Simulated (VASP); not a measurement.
# In4O5 (P1) in VASP: notebook

The runs below take In4O5 through single point, with PBE0, PBE.

All numbers are computed with VASP 6.6.1; they aren't measurements. Logs are shortened: lines on timing, memory, paths and dates and some standing lists are left out, and cuts for length are marked.

## Step 1: The cell of the first run

The typed cell holds 9 atoms: a = 5.782 Å, b = 5.782 Å, c = 5.782 Å, α = 56.65°, β = 56.65°, γ = 56.65°.

## Step 2: Single point, PBE0

Input file POSCAR:

```
In4O5
1.0
    2.7435000000      1.5839600000      4.8366670000
   -2.7435000000      1.5839600000      4.8366670000
    0.0000000000     -3.1679210000      4.8366670000
In O
4 5
Direct
    0.3638220000      0.3531830000      0.3517750000
    0.1446400000      0.1456990000      0.1427710000
    0.6431650000      0.6340170000      0.6450530000
    0.8548550000      0.8580500000      0.8599180000
    0.5516270000      0.9533020000      0.2519650000
    0.9474860000      0.2410700000      0.5489890000
    0.2479580000      0.5438560000      0.9594030000
    0.4542070000      0.0509720000      0.7511570000
    0.0528960000      0.7510450000      0.4528560000
```

Input file INCAR.step1:

```
SYSTEM = In4O5
  PREC = Accurate
  ENCUT = 520
  EDIFF = 1E-5
  ISMEAR = 0
  SIGMA = 0.01
  LREAL = .False.
  LASPH = .True.
  NELM = 120
  ALGO = Normal
  ISIF = 2
  LWAVE = .True.
  NBANDS = 51
  GGA = PE
  NELECT = 80.0
  GGA_COMPAT = .False.
```

Input file INCAR.step2:

```
SYSTEM = In4O5
  PREC = Accurate
  ENCUT = 520
  EDIFF = 1E-6
  ISMEAR = 0
  SIGMA = 0.01
  LREAL = .False.
  LASPH = .True.
  NELM = 120
  ALGO = Normal
  ISIF = 2
  LWAVE = .False.
  LCHARG = .True.
  GGA = PE
  LHFCALC = .True.
  AEXX = 0.25
  PRECFOCK = Fast
  LELF = .True.
  LVHAR = .True.
  NBANDS = 51
  ISTART = 1
  NELECT = 80.0
  GGA_COMPAT = .False.
```

Input file KPOINTS:

```
regular mesh
0
Gamma
  1 1 1
  0 0 0
```

Potentials or basis: VASP PAW PBE potentials, release 64 (In_d, O).

The run is started by

```sh
$ cat potpaw_PBE.64/In_d/POTCAR potpaw_PBE.64/O/POTCAR > POTCAR
$ cp INCAR.step1 INCAR
$ mpirun -np 1 vasp_gam > vasp.out
$ cp INCAR.step2 INCAR
$ mpirun -np 1 vasp_gam > vasp.out
```

OUTCAR:

```text
SYSTEM = In4O5
   PREC = Accurate
   ENCUT = 520
   EDIFF = 1E-6
   ISMEAR = 0
   LREAL = .False.
   LASPH = .True.
   NELM = 120
   ISIF = 2
   GGA = PE
   LHFCALC = .True.
   AEXX = 0.25
   PRECFOCK = Fast
   ISTART = 1
   NELECT = 80.0

 ion  position               nearest neighbor table
   1  0.364  0.353  0.352-   8 2.13   9 2.15   5 2.21   7 2.22   6 2.32   2 3.07   3 3.21   3 3.26
                             3 3.27   2 3.59   2 3.64   2 3.64   4 3.93   4 3.97   4 3.98   4 3.99
   2  0.145  0.146  0.143-   8 2.11   9 2.12   6 2.22   7 2.22   5 2.27   1 3.07   4 3.23   4 3.24
                             4 3.26   1 3.59   1 3.64   1 3.64   3 3.93   3 3.95   3 3.98   3 3.99
   3  0.643  0.634  0.645-   6 2.12   5 2.12   7 2.12   9 2.31   8 2.32   4 3.15   1 3.21   1 3.26
                             1 3.27   4 3.56   4 3.60   4 3.61   2 3.93   2 3.95   2 3.98   2 3.99
   4  0.855  0.858  0.860-   6 2.07   5 2.11   7 2.13   8 2.24   9 2.26   3 3.15   2 3.23   2 3.24
                             2 3.26   3 3.56   3 3.60   3 3.61   1 3.93   1 3.97   1 3.98   1 3.99
   5  0.552  0.953  0.252-   4 2.11   3 2.12   1 2.21   2 2.27
   6  0.947  0.241  0.549-   4 2.07   3 2.12   2 2.22   1 2.32
   7  0.248  0.544  0.959-   3 2.12   4 2.13   2 2.22   1 2.22
   8  0.454  0.051  0.751-   2 2.11   1 2.13   4 2.24   3 2.32
   9  0.053  0.751  0.453-   2 2.12   1 2.15   4 2.26   3 2.31

  LATTYP: Found a trigonal (rhomboedric) cell.
 ALAT       =     5.7817877167
 COS(alpha) =     0.5496858016

  Lattice vectors:

 A1 = (   2.7435000000,   1.5839600000,   4.8366670000)
 A2 = (  -2.7435000000,   1.5839600000,   4.8366670000)
 A3 = (   0.0000000000,  -3.1679210000,   4.8366670000)

Analysis of symmetry for initial positions (statically):
=====================================================================
 Subroutine PRICEL returns:
 Original cell was already a primitive cell.

 Routine SETGRP: Setting up the symmetry group for a
 trigonal (rhombohedral) supercell.

 Subroutine GETGRP returns: Found  1 space group operations
 (whereof  1 operations were pure point group operations)
 out of a pool of 12 trial point group operations.

The static configuration has the point symmetry C_1 .

Analysis of symmetry for dynamics (positions and initial velocities):
=====================================================================
 Subroutine PRICEL returns:
 Original cell was already a primitive cell.

[... 112 lines left out ...]
   ISMEAR =     0;   SIGMA  =   0.01  broadening in eV -4-tet -1-fermi 0-gaus
   EFERMI_NEDOS =   21; number of points for ismear=-14 and -15
   IALGO  =     38    algorithm
   IMIX   =      1    mixing-type and parameters
     AMIX     =   0.40;   BMIX     =  1.00
     AMIX_MAG =   1.60;   BMIX_MAG =  1.00
  volume/ion in A,a.u.               =      14.01        94.56
  Fermi-wavevector in a.u.,A,eV,Ry     =   1.406660  2.658203 26.921759  1.978693
  Thomas-Fermi vector in A             =   2.528998
   LORBIT       =      0    0 simple, 1 ext, 2 COOP (PROOUT), +10 PAW based schemes
   GGA     = PE    functional components
   LHFCALC =     T    Hartree Fock is set to
   PRECFOCK=fast      Normal, Fast or Accurate (Low or Medium for compatibility)
   ENCUT4O =  -1.0   cutoff for four orbital integrals eV
   NKREDX  =     1    reduce k-point grid by
   NKREDY  =     1    reduce k-point grid by
   NKREDZ  =     1    reduce k-point grid by
   AEXX    =    0.2500 exact exchange contribution
   HFSCREEN=    0.0000 screening length (either q_TF or 0.3 A-1)
   HFSCREENC=   0.0000 screening length for correlation (either q_TF or 0.3 A-1)
   ENCUTFOCK=  -1.0 apply spherical cutoff to Coloumb kernel
   IVDW    =     0    specifies the selected vdW correction
   LEPSILON=     F    determine dielectric tensor
   LRPA    =     F    only Hartree local field effects (RPA)
 non-spin polarized calculation
 Gauss-broadening in eV      SIGMA  =   0.01
  energy-cutoff  :      520.00
  volume of cell :      126.11
 maximum number of plane-waves:      1680
 NGX is ok and might be reduce to    42

 number of electron      79.9999999 magnetization

 Free energy of the ion-electron system (eV)
  ---------------------------------------------------
  ext. energy  EPLUGINS =         0.00000000
  ---------------------------------------------------
  free energy    TOTEN  =       -76.52240164 eV

  energy without entropy =      -76.52240164  energy(sigma->0) =      -76.52240164

 E-fermi :   3.4554     XC(G=0):  -8.3526

 val. band max:        3.4063249233   @ k =   0.0000   0.0000   0.0000
 cond. band min:       5.3960643070   @ k =   0.0000   0.0000   0.0000
 fundamental gap:      1.9897393837
 Fermi energy:         3.4553841798

 k-point     1 :       0.0000    0.0000    0.0000
  band No.  band energies     occupation
      1     -15.4298      2.00000
      2     -14.7864      2.00000
      3     -14.5858      2.00000
      4     -14.4440      2.00000
      5     -14.2451      2.00000
      6      -9.7287      2.00000
[... 43 lines left out ...]
     50      16.2924      0.00000
     51      16.3902      0.00000

------------------------ aborting loop because EDIFF is reached ----------------------------------------

  FORCE on cell =-STRESS in cart. coord.  units (eV):
  Direction    XX          YY          ZZ          XY          YZ          ZX
  --------------------------------------------------------------------------------------
  -------------------------------------------------------------------------------------
  Total      -24.5310428    -23.7165410    -27.9397903     -2.4800919      1.6093112      0.6418645
  in kB     -311.6591552   -301.3111661   -354.9662155    -31.5087843     20.4457905      8.1546859
  external PRESSURE =    -322.6455123 kB  Pullay stress =       0.0000000 kB

 VOLUME and BASIS-vectors are now :
 -----------------------------------------------------------------------------
  energy-cutoff  :      520.00
  volume of cell :      126.11
      direct lattice vectors                 reciprocal lattice vectors
     2.743500000  1.583960000  4.836667000     0.182248952  0.105221490  0.068917990
    -2.743500000  1.583960000  4.836667000    -0.182248952  0.105221490  0.068917990
     0.000000000 -3.167921000  4.836667000     0.000000000 -0.210442980  0.068917968

 POSITION                                       TOTAL-FORCE (eV/Angst)
 -----------------------------------------------------------------------------------
      0.02919      0.02131      5.16933        -0.813304     -0.757990     -0.062922
     -0.00291      0.00760      2.09481         0.635007      0.168682      0.070843
      0.02510     -0.02047      9.29721        -0.904102      0.608661     -0.947010
     -0.00877     -0.01098     12.44389         0.293567      0.705444      0.910548
     -1.10200      1.58554      8.49751         0.621789      0.211727      0.196836
      1.93805      0.14347      8.40393        -0.641490      0.393984      0.107827
     -0.81180     -1.78511      8.47005         0.352822     -0.225751      0.384067
      1.10628     -1.57942      6.07648         0.084788     -0.353645      0.102234
     -1.91537     -0.16120      6.07871         0.370922     -0.751113     -0.762423
 -----------------------------------------------------------------------------------
    total drift:                                0.000759      0.000365     -0.000193

  FREE ENERGIE OF THE ION-ELECTRON SYSTEM (eV)
  ---------------------------------------------------
  free  energy   TOTEN  =       -76.5224016378 eV

  energy  without entropy=      -76.5224016378  energy(sigma->0) =      -76.52240164
```

OUTCAR.step1:

```text
SYSTEM = In4O5
   PREC = Accurate
   ENCUT = 520
   EDIFF = 1E-5
   ISMEAR = 0
   LREAL = .False.
[... 284 lines left out ...]
     -0.81180     -1.78511      8.47005         0.146702     -0.281243      0.139411
      1.10628     -1.57942      6.07648         0.236963     -0.152710      0.026482
     -1.91537     -0.16120      6.07871         0.347333     -0.581718     -0.686418
 -----------------------------------------------------------------------------------
    total drift:                                0.000652      0.002369      0.000977

  FREE ENERGIE OF THE ION-ELECTRON SYSTEM (eV)
  ---------------------------------------------------
  free  energy   TOTEN  =       -58.1098665569 eV

  energy  without entropy=      -58.0967327099  energy(sigma->0) =      -58.10329963
```

OSZICAR.step1:

```text
N       E                     dE             d eps       ncg     rms          rms(c)
DAV:   1     0.128958596689E+04    0.12896E+04   -0.42259E+04   110   0.247E+03
DAV:   2     0.232889423892E+03   -0.10567E+04   -0.10057E+04   102   0.699E+02
DAV:   3    -0.380943168894E+02   -0.27098E+03   -0.25248E+03   126   0.279E+02
[... 22 lines left out ...]
DAV:  26    -0.581095369022E+02   -0.68038E-03   -0.51403E-04    94   0.154E-01    0.189E-01
DAV:  27    -0.581098840283E+02   -0.34713E-03   -0.44129E-04   102   0.952E-02    0.250E-01
DAV:  28    -0.581098331653E+02    0.50863E-04   -0.75374E-05    84   0.518E-02    0.103E-01
DAV:  29    -0.581098591262E+02   -0.25961E-04   -0.76954E-06    62   0.315E-02    0.839E-02
DAV:  30    -0.581098665569E+02   -0.74307E-05   -0.32365E-05    51   0.291E-02
   1 F= -.58109867E+02 E0= -.58103300E+02  d E =-.131338E-01
```

Wall time 2.6 min (1 thread of Intel Xeon 8481C, shared host); peak memory 0.32 GiB.

Results:

```yaml
Free_energy: -76.5224 eV
Largest_force: 1.444 eV/Å
```

Forces on the atoms (eV/Å):
```
In  -0.813 -0.758 -0.063
In   0.635  0.169  0.071
In  -0.904  0.609 -0.947
In   0.294  0.705  0.911
O    0.622  0.212  0.197
O   -0.641  0.394  0.108
O    0.353 -0.226  0.384
O    0.085 -0.354  0.102
O    0.371 -0.751 -0.762
```

Levels at points of the mesh, in eV from the Fermi level:
```tsv
k point	band 37	band 38	band 39	band 40	band 41	band 42	band 43	band 44
(0.00, 0.00, 0.00)	-0.46	-0.33	-0.09	-0.05	1.94	7.46	7.67	8.83
```

Caveat: the k points lie up to 1.39 Å⁻¹ apart, too coarse for converged energies, forces and pressures; the cell carries a net charge on a neutralising background, which shifts energy and pressure; the cell is charged against a uniform background, so pressure and absolute levels hang on convention; the PAW data sets were made with another functional, which shifts forces and pressure a little; spin-orbit coupling is left out, which moves the levels of the heavy elements.

## Step 3: Single point, PBE

Input file INCAR:

```
SYSTEM = In4O5
ALGO = Normal
EDIFF = 1E-6
ENCUT = 600
GGA = PE
GGA_COMPAT = .False.
ISIF = 2
ISMEAR = 0
LASPH = .True.
LCHARG = .False.
LREAL = .False.
LWAVE = .False.
NBANDS = 51
NELECT = 80.0
NELM = 120
PREC = Accurate
SIGMA = 0.01
```

Input file KPOINTS:

```
k-points
0
Gamma
  1 1 1
  0 0 0
```

POSCAR is that of step 2.

Potentials or basis: VASP PAW PBE potentials, release 64 (In_d, O).

The run is started by

```sh
$ cat potpaw_PBE.64/In_d/POTCAR potpaw_PBE.64/O/POTCAR > POTCAR
$ mpirun -np 1 vasp_gam > vasp.out
```

It took 54 s on 1 thread of AMD EPYC (Zen 4), shared host; peak memory 0.26 GiB.

Results (log left out):

- Free energy: -58.1183 eV
- Largest force: 0.967 eV/Å

Forces on the atoms (eV/Å):
```
In  -0.270  0.052  0.852
In  -0.322  0.023 -0.831
In  -0.363  0.315 -0.369
In   0.422  0.076  0.371
O    0.397  0.151  0.170
O   -0.595  0.405  0.325
O    0.146 -0.278  0.141
O    0.232 -0.162  0.027
O    0.353 -0.582 -0.687
```

Levels at points of the mesh, in eV from the Fermi level:
| k point | band 37 | band 38 | band 39 | band 40 | band 41 | band 42 | band 43 | band 44 |
| --- | --- | --- | --- | --- | --- | --- | --- | --- |
| (0.00, 0.00, 0.00) | -0.29 | -0.11 | -0.01 | 0.00 | 0.00 | 5.12 | 5.37 | 6.49 |

Caveat: the k points lie up to 1.39 Å⁻¹ apart, too coarse for converged energies, forces and pressures; the cell carries a net charge on a neutralising background, which shifts energy and pressure; the cell is charged against a uniform background, so pressure and absolute levels hang on convention; spin-orbit coupling is left out, which moves the levels of the heavy elements.
